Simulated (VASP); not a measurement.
# Se (Im-3m) in VASP: further runs, part 2 of 2

VASP 6.6.1.

### Step 4. Relaxation of cell and atoms, PBEsol, target pressure 187.5 GPa, at which the enthalpy is minimised

This run uses another cell than the first one, of 11.76 Å³/atom.

Input file INCAR:

```
PREC     = Accurate       # precision mode
ENCUT    = 500            # plane-wave cutoff, eV
EDIFF    = 1E-7           # SCF threshold, eV
ISMEAR   = 0              # smearing method
SIGMA    = 0.1            # smearing width, eV
LREAL    = False          # projectors in reciprocal space
LASPH    = True           # aspherical terms in the spheres
NELM     = 120            # most SCF steps
ALGO     = Normal         # electronic algorithm
ISIF     = 3              # what is computed and relaxed
LWAVE    = False          # write WAVECAR
LCHARG   = False          # write CHGCAR
GGA      = PS             # functional
IBRION   = 2              # ionic algorithm
NSW      = 70             # ionic steps
EDIFFG   = -0.004         # ionic threshold
PSTRESS  = 1875.0       
GGA_COMPAT= False        
NELMIN   = 4
```

Input file KPOINTS:

```
Automatic mesh
0
Gamma
  20 20 20
```

Input file POSCAR:

```
Se
1.0
   -1.4327533388      1.4327533388      1.4327533388
    1.4327533388     -1.4327533388      1.4327533388
    1.4327533388      1.4327533388     -1.4327533388
Se
1
Direct
    0.0000000000      0.0000000000      0.0000000000
```

Potentials or basis: VASP PAW PBE potentials, release 64 (Se).

Command:

```console
$ cat potpaw_PBE.64/Se/POTCAR > POTCAR
$ mpirun -np 1 vasp_std > vasp.out
```

OUTCAR:

```text
PREC = Accurate
   ENCUT = 500
   EDIFF = 1E-7
   ISMEAR = 0
   LREAL = False
   LASPH = True
   NELM = 120
   ISIF = 3
   GGA = PS
   IBRION = 2
   NSW = 70
   EDIFFG = -0.004
   PSTRESS = 1875.0
   NELMIN = 4

 ion  position               nearest neighbor table
   1  0.000  0.000  0.000-

  LATTYP: Found a body centered cubic cell.
 ALAT       =     2.8655066776

  Lattice vectors:

 A1 = (  -1.4327533388,   1.4327533388,   1.4327533388)
 A2 = (   1.4327533388,  -1.4327533388,   1.4327533388)
 A3 = (   1.4327533388,   1.4327533388,  -1.4327533388)

Analysis of symmetry for initial positions (statically):
=====================================================================
 Subroutine PRICEL returns:
 Original cell was already a primitive cell.

 Routine SETGRP: Setting up the symmetry group for a
 body centered cubic supercell.

 Subroutine GETGRP returns: Found 48 space group operations
 (whereof 48 operations were pure point group operations)
 out of a pool of 48 trial point group operations.

The static configuration has the point symmetry O_h .

Analysis of symmetry for dynamics (positions and initial velocities):
=====================================================================
 Subroutine PRICEL returns:
 Original cell was already a primitive cell.

 Routine SETGRP: Setting up the symmetry group for a
 body centered cubic supercell.

 Subroutine GETGRP returns: Found 48 space group operations
 (whereof 48 operations were pure point group operations)
 out of a pool of 48 trial point group operations.

The dynamic configuration has the point symmetry O_h .

 Subroutine INISYM returns: Found 48 space group operations
 (whereof 48 operations are pure point group operations),
 and found     1 'primitive' translations

[... 113 lines left out ...]
  volume/ion in A,a.u.               =      11.76        79.39
  Fermi-wavevector in a.u.,A,eV,Ry     =   1.307978  2.471720 23.276940  1.710807
  Thomas-Fermi vector in A             =   2.438676
   LORBIT       =      0    0 simple, 1 ext, 2 COOP (PROOUT), +10 PAW based schemes
   GGA     = PS    functional components
   LHFCALC =     F    Hartree Fock is set to
   AEXX    =    0.0000 exact exchange contribution
   IVDW    =     0    specifies the selected vdW correction
   LEPSILON=     F    determine dielectric tensor
   LRPA    =     F    only Hartree local field effects (RPA)
 conjugate gradient relaxation of ions
 non-spin polarized calculation
 Gauss-broadening in eV      SIGMA  =   0.10
  energy-cutoff  :      500.00
  volume of cell :       11.76
 maximum number of plane-waves:       321
   NGX =  9   NGY =  9   NGZ =  9

--------------------------------------- Ionic step        1  -------------------------------------------

 number of electron       5.9999997 magnetization

 Free energy of the ion-electron system (eV)
  ---------------------------------------------------
  ext. energy  EPLUGINS =         0.00000000
  ---------------------------------------------------
  free energy    TOTEN  =        -1.47300644 eV

  energy without entropy =       -1.47015237  energy(sigma->0) =       -1.47157941

------------------------ aborting loop because EDIFF is reached ----------------------------------------

  FORCE on cell =-STRESS in cart. coord.  units (eV):
  Direction    XX          YY          ZZ          XY          YZ          ZX
  --------------------------------------------------------------------------------------
  -------------------------------------------------------------------------------------
  Total        9.3316498      9.3316498      9.3316498     -0.0000000      0.0000000      0.0000000
  in kB     1270.8513005   1270.8513005   1270.8513005     -0.0000000      0.0000000      0.0000000
  external PRESSURE =    -604.1486995 kB  Pullay stress =    1875.0000000 kB
[... 135 lines left out ...]
--------------------------------------- Ionic step        5  -------------------------------------------

 number of electron       6.0000001 magnetization

 Free energy of the ion-electron system (eV)
  ---------------------------------------------------
  ext. energy  EPLUGINS =         0.00000000
  ---------------------------------------------------
  free energy    TOTEN  =        -0.42652618 eV

  energy without entropy =       -0.42440684  energy(sigma->0) =       -0.42546651

 E-fermi :  15.9928     XC(G=0): -13.8063

 val. band max:       15.9877892726   @ k =   0.5000   0.5000   0.2000
 cond. band min:      15.9943179014   @ k =  -0.4500  -0.4500   0.2500
 fundamental gap:      0.0065286289
 Fermi energy:        15.9928109475

 k-point     1 :       0.0000    0.0000    0.0000
  band No.  band energies     occupation
      1      -8.6954      2.00000
      2      23.9825      0.00000
      3      23.9825      0.00000
      4      23.9825      0.00000
      5      30.1720      0.00000
      6      30.1720      0.00000
      7      30.1720      0.00000
[... 221 lines left out ...]
 k-point    24 :       0.2500    0.1000   -0.0000
  band No.  band energies     occupation
      1      -4.9033      2.00000
      2      10.5748      2.00000
      3      16.0386      0.51725
      4      19.7309      0.00000
      5      25.8318      0.00000
      6      28.0471      0.00000
      7      32.1552      0.00000

 [... further k-points ...]
[... 5 lines left out ...]
  --------------------------------------------------------------------------------------
  -------------------------------------------------------------------------------------
  Total       12.5042062     12.5042062     12.5042062      0.0000000      0.0000000      0.0000000
  in kB     1875.0255401   1875.0255401   1875.0255401      0.0000000      0.0000000      0.0000000
  external PRESSURE =       0.0255401 kB  Pullay stress =    1875.0000000 kB
[... 20 lines left out ...]
  energy  without entropy=       -0.4244068386  energy(sigma->0) =       -0.42546651

  enthalpy is  TOTEN    =        12.0775096547 eV   P V=       12.5040358315

 reached required accuracy - stopping structural energy minimisation
```

CONTCAR:

```text
Se
   1.00000000000000
    -1.3875005890699676    1.3875005890699676    1.3875005890699676
     1.3875005890699676   -1.3875005890699676    1.3875005890699676
     1.3875005890699676    1.3875005890699676   -1.3875005890699676
  Se
     1
Direct
     0.0000000000000000    0.0000000000000000    0.0000000000000000

  0.00000000E+00  0.00000000E+00  0.00000000E+00
```

Run time: 37 s. Hardware: 1 thread of Intel Xeon (Emerald Rapids), shared host; peak memory 0.14 GiB.

Results:

| Quantity | Value |
| --- | --- |
| Free energy | -0.4265 eV |
| Relaxed volume | 10.68 Å³/atom |
| Relaxed cell | a = 2.403 Å, b = 2.403 Å, c = 2.403 Å, α = 109.47°, β = 109.47°, γ = 109.47° |
| Space group after relaxing (to 0.1 Å) | Im-3m (No. 229) |
| Energy change on relaxing (the run minimises the enthalpy) | +1046.5 meV/atom |
| Ionic steps | 5 |
| Pressure after relaxing | 187.5 GPa |
| Band gap on the k mesh | zero (bands 3 and 4 overlap by 16.80 eV) |

Step by step:
| step | energy change (eV) | largest force (eV/Å) | pressure (GPa) | volume (Å³) |
| --- | --- | --- | --- | --- |
| 1 | 0.0000 | 0.0000 | 127.09 | 11.76 |
| 2 | 19.2495 | 0.0000 | 1493.51 | 5.71 |
| 3 | 0.7597 | 0.0000 | 170.94 | 10.94 |
| 4 | 0.9251 | 0.0000 | 180.51 | 10.79 |
| 5 | 1.0465 | 0.0000 | 187.50 | 10.68 |

Final structure:
```
Se
1.0
    -1.38750    1.38750    1.38750
     1.38750   -1.38750    1.38750
     1.38750    1.38750   -1.38750
Se
1
Direct
  0.00000 0.00000 0.00000
```

Caveat: the cell is relaxed towards a set pressure, so the run minimises the enthalpy, not the energy; the PAW data sets were made with another functional, which shifts forces and pressure a little.

### Step 5. Single point, PBEsol

This run uses another cell than the first one, of 15.53 Å³/atom.

Input file INCAR:

```
SYSTEM = Se
PREC = Accurate
ENCUT = 500
EDIFF = 1E-6
ISMEAR = 0
SIGMA = 0.1
LREAL = .False.
LASPH = .True.
NELM = 120
ALGO = Normal
ISIF = 2
LWAVE = .False.
LCHARG = .False.
GGA = PS
NBANDS = 9
GGA_COMPAT = .False.
```

Input file KPOINTS:

```
Automatic mesh
0
Gamma
  20 20 20
  0 0 0
```

Input file POSCAR:

```
Se
1.0
   -1.5716382860      1.5716382860      1.5716382860
    1.5716382860     -1.5716382860      1.5716382860
    1.5716382860      1.5716382860     -1.5716382860
Se
1
Direct
    0.0000000000      0.0000000000      0.0000000000
```

Command:

```console
$ cat potpaw_PBE.64/Se/POTCAR > POTCAR
$ mpirun -np 1 vasp_std > vasp.out
```

Wall time 18 s (1 thread of Intel Xeon (Emerald Rapids), shared host); peak memory 0.15 GiB.

The run converged. Its results:

| Item | Value |
| --- | --- |
| Free energy | -3.1007 eV |
| Pressure | 30.4 GPa |
| Band gap on the k mesh | zero (bands 3 and 4 overlap by 10.09 eV) |

Levels at points of the mesh, in eV from the Fermi level:
```csv
k point,band 1,band 2,band 3,band 4,band 5,band 6
"(0.00, 0.00, 0.00)",-19.04,4.57,4.57,4.57,13.02,13.02
"(0.50, 0.00, 0.00)",-13.70,-9.21,0.17,2.93,7.14,7.90
"(0.50, 0.50, 0.50)",-9.57,-4.46,-4.46,-4.46,2.54,2.54
```

Caveat: the cell stands under pressure; the PAW data sets were made with another functional, which shifts forces and pressure a little.

### Step 6. Overview

```csv
task,cell,gap on the mesh (eV),pressure (GPa)
relaxation of cell and atoms,"relaxed to 250 GPa from a = 2.337 Å, angles 109.5°, 1 atom",none,250.0
relaxation of cell and atoms,"relaxed to 75 GPa from a = 2.482 Å, angles 109.5°, 1 atom",none,75.0
relaxation of cell and atoms,"relaxed to 187.5 GPa from a = 2.482 Å, angles 109.5°, 1 atom",none,187.5
single point,"a = 2.722 Å, angles 109.5°, 1 atom",none,30.4
```

Alike in all rows: level PBEsol; potentials or basis VASP PAW PBE potentials, release 64 (Se); no spin polarisation; k mesh 20 × 20 × 20; cutoff (eV) 500; smearing gaussian 0.1 eV.

Caveats: the PAW data sets were made with another functional, which shifts forces and pressure a little; the cell is relaxed towards a set pressure, so the run minimises the enthalpy, not the energy (at least some runs); the cell stands under pressure (at least some runs).

Absolute energies hang on the potentials; compare differences alone.

The gap in the log of VASP goes by the Fermi energy; the results here count the filled bands.